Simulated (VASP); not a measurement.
# Li2PN2 in VASP: a series of runs

The runs below take Li2PN2 through single point, molecular dynamics, with PBE.

All numbers are computed with VASP 6.6.1; they aren't measurements. Logs are shortened: lines on timing, memory, paths and dates and some standing lists are left out, and cuts for length are marked.

**1. The cell of the first run**

The cell holds a disordered packing, 5 atoms: a = 4.476 Å, b = 4.588 Å, c = 4.275 Å, α = 84.43°, β = 106.30°, γ = 111.95°.

**2. Single point, PBE**

Input file INCAR:

```
SYSTEM = Li2PN2
PREC = Accurate
ENCUT = 520
EDIFF = 1E-6
ISMEAR = -1
SIGMA = 0.1
LREAL = .FALSE.
LASPH = .TRUE.
NELM = 80
ALGO = Normal
ISIF = 2
LWAVE = .FALSE.
LCHARG = .FALSE.
GGA = PE
NBANDS = 18
```

Input file KPOINTS:

```
Automatic mesh
0
G
  4 4 4
  0 0 0
```

Input file POSCAR:

```
Li2PN2
1.0
    4.3206400000     -1.0679570000     -0.4735150000
   -0.6587100000      4.5397720000     -0.0423990000
   -0.6938220000      0.3578210000      4.2028820000
N P Li
2 1 2
Direct
    0.2743983842      0.6189340760      0.7047939811
    0.2002642998      0.5094068957      0.1413597843
    0.7487782841      0.6665133737      0.1616010751
    0.4952881320      0.0652585490      0.3522333620
    0.0910974555      0.0402521275      0.7526827214
```

Potentials or basis: VASP PAW PBE potentials, release 64 (N, P, Li_sv).

Started as:

```bash
cat potpaw_PBE.64/N/POTCAR potpaw_PBE.64/P/POTCAR potpaw_PBE.64/Li_sv/POTCAR > POTCAR
mpirun -np 1 vasp_std > vasp.out
```

OUTCAR:

```text
SYSTEM = Li2PN2
   PREC = Accurate
   ENCUT = 520
   EDIFF = 1E-6
   ISMEAR = -1
   LREAL = .FALSE.
   LASPH = .TRUE.
   NELM = 80
   ISIF = 2
   GGA = PE

 ion  position               nearest neighbor table
   1  0.274  0.619  0.705-
   2  0.200  0.509  0.141-   3 2.26
   3  0.749  0.667  0.162-   2 2.26   5 2.70   4 2.70   4 2.77
   4  0.495  0.065  0.352-   3 2.70   3 2.77
   5  0.091  0.040  0.753-   3 2.70

  LATTYP: Found a triclinic cell.
 ALAT       =     4.5875076405
 B/A-ratio  =     2.1228654397
 C/A-ratio  =     2.0091971024
 COS(alpha) =     0.0141978778
 COS(beta)  =     0.4062406629
 COS(gamma) =     0.8995217167

  Lattice vectors:

 A1 = (   0.6587100000,  -4.5397720000,   0.0423990000)
 A2 = (   0.6235980000,  -8.7217230000,   4.2876800000)
 A3 = (  -2.2742860000,  -4.1874570000,  -7.8898500000)

Analysis of symmetry for initial positions (statically):
=====================================================================
 Subroutine PRICEL returns:
 Original cell was already a primitive cell.

 Routine SETGRP: Setting up the symmetry group for a
 triclinic supercell.

 Subroutine GETGRP returns: Found  1 space group operations
 (whereof  1 operations were pure point group operations)
 out of a pool of  2 trial point group operations.

The static configuration has the point symmetry C_1 .

Analysis of symmetry for dynamics (positions and initial velocities):
=====================================================================
 Subroutine PRICEL returns:
 Original cell was already a primitive cell.

 Routine SETGRP: Setting up the symmetry group for a
 triclinic supercell.

 Subroutine GETGRP returns: Found  1 space group operations
 (whereof  1 operations were pure point group operations)
 out of a pool of  2 trial point group operations.

The dynamic configuration has the point symmetry C_1 .

 Subroutine INISYM returns: Found  1 space group operations
 (whereof  1 operations are pure point group operations),
 and found     1 'primitive' translations

----------------------------------------------------------------------------------------

[... 95 lines left out ...]
   LASPH  =      T    aspherical Exc in radial PAW
   ENCUT  =  520.0 eV  38.22 Ry    6.18 a.u.   8.32  8.53  7.95*2*pi/ulx,y,z
   NELM   =     80;   NELMIN=  2; NELMDL= -5     # of ELM steps
   EDIFF  = 0.1E-05   stopping-criterion for ELM
   LREAL  =      F    real-space projection
   EDIFFG = 0.1E-04   stopping-criterion for IOM
   NSW    =      0    number of steps for IOM
   IBRION =     -1    ionic relax: 0-MD 1-quasi-New 2-CG
   NFREE  =      0    steps in history (QN), initial steepest desc. (CG)
   ISIF   =      2    stress and relaxation
   ISYM   =      2    0-nonsym 1-usesym 2-fastsym
   POTIM  = 0.5000    time-step for ionic-motion
   TEBEG  =    0.0;   TEEND  =   0.0 temperature during run
   PSTRESS=    0.0 pullay stress
   NELECT =      21.0000    total number of electrons
   NUPDOWN=      -1.0000    fix difference up-down
   EMIN   =  10.00;   EMAX   =-10.00  energy-range for DOS
   EFERMI =   0.00;   METHOD = LEGACY
   ISMEAR =    -1;   SIGMA  =   0.10  broadening in eV -4-tet -1-fermi 0-gaus
   EFERMI_NEDOS =   21; number of points for ismear=-14 and -15
   IALGO  =     38    algorithm
   IMIX   =      4    mixing-type and parameters
     AMIX     =   0.40;   BMIX     =  1.00
     AMIX_MAG =   1.60;   BMIX_MAG =  1.00
  volume/ion in A,a.u.               =      15.63       105.46
  Fermi-wavevector in a.u.,A,eV,Ry     =   1.056487  1.996471 15.186347  1.116165
  Thomas-Fermi vector in A             =   2.191725
   LORBIT       =      0    0 simple, 1 ext, 2 COOP (PROOUT), +10 PAW based schemes
   GGA     = PE    functional components
   LHFCALC =     F    Hartree Fock is set to
   AEXX    =    0.0000 exact exchange contribution
   IVDW    =     0    specifies the selected vdW correction
   LEPSILON=     F    determine dielectric tensor
   LRPA    =     F    only Hartree local field effects (RPA)
 non-spin polarized calculation
  energy-cutoff  :      520.00
  volume of cell :       78.14
 maximum number of plane-waves:      2118
 NGX is ok and might be reduce to    36

 number of electron      21.0000004 magnetization

 Free energy of the ion-electron system (eV)
  ---------------------------------------------------
  ext. energy  EPLUGINS =         0.00000000
  ---------------------------------------------------
  free energy    TOTEN  =       -20.92230482 eV

  energy without entropy =      -20.84048139  energy(sigma->0) =      -20.88139310

 E-fermi :   1.8912     XC(G=0):  -8.5626

 val. band max:        1.8860969702   @ k =  -0.2500   0.2500   0.5000
 cond. band min:       1.8945838479   @ k =   0.2500   0.2500   0.5000
 fundamental gap:      0.0084868777
 Fermi energy:         1.8912361065

 k-point     1 :       0.0000    0.0000    0.0000
  band No.  band energies     occupation
      1     -44.6331      2.00000
      2     -44.3453      2.00000
      3     -12.9428      2.00000
      4      -8.7752      2.00000
      5      -6.2752      2.00000
      6      -3.0936      2.00000
[... 481 lines left out ...]
      5      -7.1263      2.00000
      6      -1.6107      2.00000
[... 10 lines left out ...]
     17       8.3045      0.00000
     18       9.6448      0.00000

 [... further k-points ...]

------------------------ aborting loop because EDIFF is reached ----------------------------------------

  FORCE on cell =-STRESS in cart. coord.  units (eV):
  Direction    XX          YY          ZZ          XY          YZ          ZX
  --------------------------------------------------------------------------------------
  -------------------------------------------------------------------------------------
  Total       -9.3842298     -7.3834211     -5.9488715      0.6875881      0.8804457     -0.3418118
  in kB     -192.4234600   -151.3969154   -121.9815008     14.0989823     18.0535239     -7.0088449
  external PRESSURE =    -155.2672921 kB  Pullay stress =       0.0000000 kB

 VOLUME and BASIS-vectors are now :
 -----------------------------------------------------------------------------
  energy-cutoff  :      520.00
  volume of cell :       78.14
      direct lattice vectors                 reciprocal lattice vectors
     4.320640000 -1.067957000 -0.473515000     0.244385384  0.035808048  0.037295143
    -0.658710000  4.539772000 -0.042399000     0.055276229  0.228199602 -0.010303108
    -0.693822000  0.357821000  4.202882000     0.028091153  0.006336386  0.242029866

 POSITION                                       TOTAL-FORCE (eV/Angst)
 -----------------------------------------------------------------------------------
      0.28888      2.76896      2.80599         0.466405      0.130279      3.070416
      0.43164      2.14930      0.47769         1.066569      0.423922     -2.287389
      2.68404      2.28398      0.29637        -1.412920     -0.447278     -0.882341
      1.85259     -0.10665      1.24310        -0.242391     -0.332526      0.071918
     -0.15514      0.35477      3.11859         0.122337      0.225604      0.027395
 -----------------------------------------------------------------------------------
    total drift:                               -0.000540     -0.000109     -0.000437

  FREE ENERGIE OF THE ION-ELECTRON SYSTEM (eV)
  ---------------------------------------------------
  free  energy   TOTEN  =       -20.9223048183 eV

  energy  without entropy=      -20.8404813854  energy(sigma->0) =      -20.88139310
```

OSZICAR:

```text
N       E                     dE             d eps       ncg     rms          rms(c)
DAV:   1     0.104443335278E+03    0.10444E+03   -0.91713E+03  1296   0.110E+03
DAV:   2    -0.862457278406E+01   -0.11307E+03   -0.10915E+03  1740   0.243E+02
DAV:   3    -0.215960715862E+02   -0.12971E+02   -0.12861E+02  2266   0.654E+01
DAV:   4    -0.221072249387E+02   -0.51115E+00   -0.50936E+00  1820   0.140E+01
DAV:   5    -0.221465644830E+02   -0.39340E-01   -0.39334E-01  1988   0.272E+00    0.752E+00
DAV:   6    -0.219242176393E+02    0.22235E+00   -0.21939E+01  1532   0.149E+01    0.699E+00
DAV:   7    -0.209527009722E+02    0.97152E+00   -0.42028E+00  1544   0.860E+00    0.262E+00
DAV:   8    -0.209400551110E+02    0.12646E-01   -0.55610E-01  1420   0.383E+00    0.169E+00
DAV:   9    -0.209232082049E+02    0.16847E-01   -0.11864E-01  1582   0.218E+00    0.475E-01
DAV:  10    -0.209210390820E+02    0.21691E-02   -0.29698E-02  1802   0.809E-01    0.194E-01
DAV:  11    -0.209218600186E+02   -0.82094E-03   -0.29930E-03  1532   0.330E-01    0.831E-02
DAV:  12    -0.209222390987E+02   -0.37908E-03   -0.79991E-04  1648   0.149E-01    0.338E-02
DAV:  13    -0.209222982123E+02   -0.59114E-04   -0.12648E-04  1686   0.676E-02    0.189E-02
DAV:  14    -0.209223039945E+02   -0.57822E-05   -0.11691E-05  1766   0.198E-02    0.840E-03
DAV:  15    -0.209223048183E+02   -0.82380E-06   -0.22277E-06  1514   0.823E-03
   1 F= -.20922305E+02 E0= -.20881393E+02  d E =-.818234E-01
```

Run time: 25 s. Hardware: 1 thread of Intel Xeon 8481C, shared host; peak memory 0.21 GiB.

What came out:

```
Free energy            : -20.9223 eV
Largest force          : 3.108 eV/Å
Band gap on the k mesh : zero (an odd number of electrons rules out a gap without spin polarisation)
```

Forces in eV/Å, atoms in the order of the input:
```
N    0.466  0.130  3.070
N    1.067  0.424 -2.287
P   -1.413 -0.447 -0.882
Li  -0.242 -0.333  0.072
Li   0.122  0.226  0.027
```

Caveat: the k points lie up to 0.39 Å⁻¹ apart, too coarse for converged energies and pressures of a metal; the cutoff is under 1.25 times the usual one of these potentials, so pressure, stress and relaxed cells hold a basis-set (Pulay) error; an odd number of electrons without spin polarisation forces a metal; a magnetic or distorted state may lie lower.

**3. Single point, PBE**

Input file INCAR:

```
SYSTEM = Li2PN2
ALGO = Normal
EDIFF = 1E-7
ENCUT = 520
GGA = PE
ISIF = 2
ISMEAR = -1
LASPH = .TRUE.
LCHARG = .TRUE.
LELF = .TRUE.
LREAL = .FALSE.
LVHAR = .TRUE.
LWAVE = .FALSE.
NBANDS = 18
NELM = 80
PREC = Accurate
SIGMA = 0.1
```

Input file KPOINTS:

```
k-points
0
G
  4 4 4
  0 0 0
```

Input file POSCAR:

```
Li2PN2
1.0
    4.3206400000     -1.0679570000     -0.4735150000
   -0.6587100000      4.5397720000     -0.0423990000
   -0.6938220000      0.3578210000      4.2028820000
N P Li
2 1 2
Direct
    0.2854092367      0.6250750679      0.7453545240
    0.2164279878      0.5152073950      0.1182034559
    0.7378798686      0.6620268632      0.1538197986
    0.4829414598      0.0579137783      0.3469258741
    0.0972384332      0.0435184927      0.7575922896
```

Potentials or basis: VASP PAW PBE potentials, release 64 (N, P, Li_sv).

Started as:

```bash
cat potpaw_PBE.64/N/POTCAR potpaw_PBE.64/P/POTCAR potpaw_PBE.64/Li_sv/POTCAR > POTCAR
mpirun -np 1 vasp_std > vasp.out
```

Wall time 44 s (1 thread of Intel Xeon 8481C, shared host); peak memory 0.21 GiB.

Results (log left out):

```
Free energy            : -22.0784 eV
Largest force          : 4.052 eV/Å
Band gap on the k mesh : zero (an odd number of electrons rules out a gap without spin polarisation)
```

Forces on the atoms (eV/Å):
```
N    0.258 -0.395  4.025
N    1.988  0.643 -3.355
P   -2.142 -0.141 -0.729
Li  -0.098 -0.360  0.066
Li  -0.007  0.254 -0.006
```

Levels at points of the mesh, in eV from the Fermi level:
| k point | band 7 | band 8 | band 9 | band 10 | band 11 | band 12 | band 13 | band 14 | band 15 | band 16 |
| --- | --- | --- | --- | --- | --- | --- | --- | --- | --- | --- |
| (0.00, 0.00, 0.00) | -3.99 | -3.55 | -1.92 | -0.59 | -0.02 | 2.19 | 2.66 | 3.36 | 4.59 | 5.27 |
| (0.50, 0.00, 0.00) | -3.80 | -2.44 | -1.45 | -0.35 | 0.63 | 0.83 | 1.92 | 3.11 | 4.98 | 5.37 |
| (0.00, 0.50, 0.00) | -4.48 | -3.86 | -1.92 | -0.38 | -0.06 | 2.43 | 3.49 | 4.16 | 5.38 | 5.74 |
| (0.50, 0.50, 0.00) | -3.89 | -3.04 | -1.60 | -0.42 | 0.20 | 0.98 | 2.23 | 3.94 | 5.07 | 5.47 |
| (0.00, 0.00, 0.50) | -3.38 | -2.73 | -1.89 | -0.47 | -0.32 | 0.16 | 2.63 | 3.49 | 3.78 | 4.82 |
| (0.50, 0.00, 0.50) | -3.82 | -2.77 | -1.95 | -0.35 | 0.68 | 1.05 | 2.59 | 2.94 | 4.39 | 5.43 |
| (0.00, 0.50, 0.50) | -3.96 | -3.04 | -1.88 | -0.87 | 0.03 | 0.43 | 3.07 | 3.66 | 4.24 | 6.46 |
| (0.50, 0.50, 0.50) | -3.94 | -3.11 | -2.16 | -0.34 | 0.03 | 1.51 | 2.67 | 3.20 | 4.20 | 5.31 |

Caveat: the k points lie up to 0.39 Å⁻¹ apart, too coarse for converged energies and pressures of a metal; the cutoff is under 1.25 times the usual one of these potentials, so pressure, stress and relaxed cells hold a basis-set (Pulay) error; an odd number of electrons without spin polarisation forces a metal; a magnetic or distorted state may lie lower.

**4. Single point, PBE**

Input file INCAR:

```
  ALGO = Normal
  EDIFF = 1E-7
  ENCUT = 520
  GGA = PE
  ISIF = 2
  ISMEAR = -1
  LASPH = True
  LCHARG = True
  LELF = True
  LREAL = False
  LVHAR = True
  LWAVE = False
  NBANDS = 18
  NELM = 80
  PREC = Accurate
  SIGMA = 0.1
```

Input file KPOINTS:

```
k-points
0
Gamma
  4 4 4
```

Input file POSCAR:

```
Li2PN2
1.0
    4.3206400000     -1.0679570000     -0.4735150000
   -0.6587100000      4.5397720000     -0.0423990000
   -0.6938220000      0.3578210000      4.2028820000
N P Li
2 1 2
Direct
    0.2997504344      0.6275491878      0.8050822709
    0.2399467277      0.5279696553      0.0791622892
    0.7222576466      0.6562958924      0.1444168832
    0.4707126335      0.0469875369      0.3429707799
    0.1027783298      0.0492713528      0.7617611289
```

Started as:

```bash
cat potpaw_PBE.64/N/POTCAR potpaw_PBE.64/P/POTCAR potpaw_PBE.64/Li_sv/POTCAR > POTCAR
mpirun -np 1 vasp_std > vasp.out
```

Run time: 47 s. Hardware: 1 thread of Intel Xeon 8481C, shared host; peak memory 0.21 GiB.

Results (log left out):

| Item | Value |
| --- | --- |
| Free energy | -23.6690 eV |
| Largest force | 0.810 eV/Å |
| Band gap on the k mesh | zero (an odd number of electrons rules out a gap without spin polarisation) |

Forces on the atoms (eV/Å):
```
N    0.302  0.290 -0.613
N    0.197  0.443  0.508
P   -0.508 -0.622  0.110
Li   0.282 -0.273  0.067
Li  -0.273  0.162 -0.072
```

Levels at points of the mesh, in eV from the Fermi level:
```csv
k point,band 8,band 9,band 10,band 11,band 12,band 13,band 14,band 15
"(0.00, 0.00, 0.00)",-5.16,-2.34,-0.89,-0.13,1.83,2.23,2.66,4.05
"(0.50, 0.00, 0.00)",-4.84,-1.99,-0.67,0.64,0.92,1.68,2.18,4.12
"(0.00, 0.50, 0.00)",-5.26,-2.24,-1.59,0.13,2.25,2.54,3.52,5.00
"(0.50, 0.50, 0.00)",-5.02,-2.57,-0.75,-0.04,1.41,1.93,3.22,4.27
"(0.00, 0.00, 0.50)",-4.92,-2.52,-0.87,-0.13,0.25,2.32,2.76,3.75
"(0.50, 0.00, 0.50)",-5.25,-2.50,-0.87,0.35,0.98,1.78,2.86,4.50
"(0.00, 0.50, 0.50)",-5.12,-2.49,-1.64,-0.02,0.53,2.13,3.47,5.35
"(0.50, 0.50, 0.50)",-5.14,-2.84,-1.11,-0.37,1.58,2.14,3.28,4.42
```

Caveat: the k points lie up to 0.39 Å⁻¹ apart, too coarse for converged energies and pressures of a metal; the cutoff is under 1.25 times the usual one of these potentials, so pressure, stress and relaxed cells hold a basis-set (Pulay) error; an odd number of electrons without spin polarisation forces a metal; a magnetic or distorted state may lie lower.

**5. Molecular dynamics, PBE**

Input file INCAR:

```
PREC     = Accurate       # precision mode
ENCUT    = 520            # plane-wave cutoff, eV
EDIFF    = 1E-5           # SCF threshold, eV
ISMEAR   = -1             # smearing method
SIGMA    = 0.1            # smearing width, eV
LREAL    = F              # projectors in reciprocal space
LASPH    = T              # aspherical terms in the spheres
NELM     = 60             # most SCF steps
ALGO     = Normal         # electronic algorithm
ISIF     = 2              # what is computed and relaxed
LWAVE    = F              # write WAVECAR
LCHARG   = F              # write CHGCAR
GGA      = PE             # functional
NBANDS   = 18             # bands
IBRION   = 0              # ionic algorithm
NSW      = 20             # ionic steps
POTIM    = 1.0            # step
TEBEG    = 100.0        
TEEND    = 100.0        
ISYM     = 0            
NELMIN   = 4            
RANDOM_SEED= 825641 0 0   
MDALGO   = 1            
ANDERSEN_PROB= 0.0
```

Input file KPOINTS:

```
regular mesh
0
Gamma
  4 4 4
```

Input file POSCAR:

```
Li2PN2
1.0
    4.3206400000     -1.0679570000     -0.4735150000
   -0.6587100000      4.5397720000     -0.0423990000
   -0.6938220000      0.3578210000      4.2028820000
N P Li
2 1 2
Direct
    0.2710910000      0.6133240000      0.6900220000
    0.1907340000      0.5098460000      0.1465820000
    0.7536350000      0.6684280000      0.1655330000
    0.5030830000      0.0664940000      0.3580720000
    0.0875370000      0.0409080000      0.7485700000
```

Started as:

```bash
cat potpaw_PBE.64/N/POTCAR potpaw_PBE.64/P/POTCAR potpaw_PBE.64/Li_sv/POTCAR > POTCAR
mpirun -np 1 vasp_std > vasp.out
```

Run time: 4.4 min. Hardware: 1 thread of Intel Xeon 8481C, shared host; peak memory 0.27 GiB.

Step by step:
```tsv
step	potential energy change (eV)	largest force (eV/Å)	pressure (GPa)	volume (Å³)	temperature (K)
1	0.0000	2.4074	-15.67	78.14	96
2	-0.0015	2.4285	-15.68	78.14	99
3	-0.0102	2.4772	-15.68	78.14	116
4	-0.0267	2.5520	-15.67	78.14	148
5	-0.0517	2.6529	-15.66	78.14	197
6	-0.0864	2.7757	-15.65	78.14	264
7	-0.1324	2.9167	-15.63	78.14	353
8	-0.1911	3.0704	-15.62	78.14	467
9	-0.2646	3.2307	-15.59	78.14	609
10	-0.3547	3.3908	-15.55	78.14	784
11	-0.4632	3.5443	-15.51	78.14	994
12	-0.5917	3.6853	-15.43	78.14	1243
13	-0.7418	3.8088	-15.33	78.14	1533
14	-0.9145	3.9093	-15.17	78.14	1867
15	-1.1102	3.9808	-14.94	78.14	2245
16	-1.3291	4.0175	-14.59	78.14	2668
17	-1.5700	4.0161	-14.09	78.14	3134
18	-1.8316	3.9715	-13.37	78.14	3640
19	-2.1104	3.8641	-12.35	78.14	4178
20	-2.3990	3.6374	-10.93	78.14	4733
```

Caveat: the k points lie up to 0.39 Å⁻¹ apart; the cutoff is under 1.25 times the usual one of these potentials, so pressure, stress and relaxed cells hold a basis-set (Pulay) error.

**6. Summary**

| task | cell | gap on the mesh (eV) | largest force (eV/Å) |
| --- | --- | --- | --- |
| single point | as given, atomic positions A | none | 3.11 |
| single point | as given, atomic positions B | none | 4.05 |
| single point | as given, atomic positions C | none | 0.81 |
| molecular dynamics | as given, atomic positions D | - | - |

Alike in all rows: level PBE; potentials or basis VASP PAW PBE potentials, release 64 (N, P, Li_sv); no spin polarisation; k mesh 4 × 4 × 4; cutoff (eV) 520; smearing fermi-dirac 0.1 eV.

Caveats: all runs use coarse meshes; the cutoff is under 1.25 times the usual one of these potentials, so pressure, stress and relaxed cells hold a basis-set (Pulay) error; an odd number of electrons without spin polarisation forces a metal (at least some runs); a magnetic or distorted state may lie lower (at least some runs).

Total energies depend on the potentials used, so only differences within one code and one set of settings carry meaning.

The gap in the log of VASP goes by the Fermi energy; the results here count the filled bands.